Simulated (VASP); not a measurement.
Here is a VASP 6.6.1 calculation.

The input INCAR:

```
ALGO     = Normal         # electronic algorithm
EDIFF    = 1E-6           # SCF threshold, eV
ENCUT    = 500            # plane-wave cutoff, eV
GGA      = PE             # functional
GGA_COMPAT= F            
ISIF     = 2              # what is computed and relaxed
ISMEAR   = 0              # smearing method
LASPH    = T              # aspherical terms in the spheres
LCHARG   = F              # write CHGCAR
LREAL    = F              # projectors in reciprocal space
LWAVE    = F              # write WAVECAR
NBANDS   = 35             # bands
NELM     = 120            # most SCF steps
PREC     = Accurate       # precision mode
SIGMA    = 0.2            # smearing width, eV
```

Contents of KPOINTS:

```
k-points
0
Gamma
  4 4 4
```

Contents of POSCAR:

```
AlGa3Sb2
1.0
    2.6803724825      1.5475137759      5.2716161402
   -2.6803724825      1.5475137759      5.2716161402
    0.0000000000     -3.0950275470      5.2716161416
Al Ga Sb
1 3 2
Direct
    0.5000000000      0.5000000000      0.5000000000
    0.5000000000      0.5000000000      0.0000000000
    0.0000000000      0.5000000000      0.5000000000
    0.5000000000      0.0000000000      0.5000000000
    0.1203468041      0.1203468041      0.1203468041
    0.8796531959      0.8796531959      0.8796531959
```

Potentials or basis: VASP PAW PBE potentials, release 64 (Al, Ga_d, Sb).

Run with:

```console
$ cat potpaw_PBE.64/Al/POTCAR potpaw_PBE.64/Ga_d/POTCAR potpaw_PBE.64/Sb/POTCAR > POTCAR
$ mpirun -np 1 vasp_std > vasp.out
```

(1) Estimate the pressure.

(2) Estimate the band gap on the k mesh.

(3) Estimate the largest force.

Answers

(1) 0.1 GPa.

(2) zero (bands 26 and 27 overlap by 3.07 eV).

(3) 0.037 eV/Å.

Caveat: spin-orbit coupling is left out, which moves the levels of the heavy elements.

The PBE single point behind this (6 atoms in its input) took 2.5 min of wall time on one MPI rank of Intel Xeon 8481C. The host was shared with other jobs, which can slow a run.
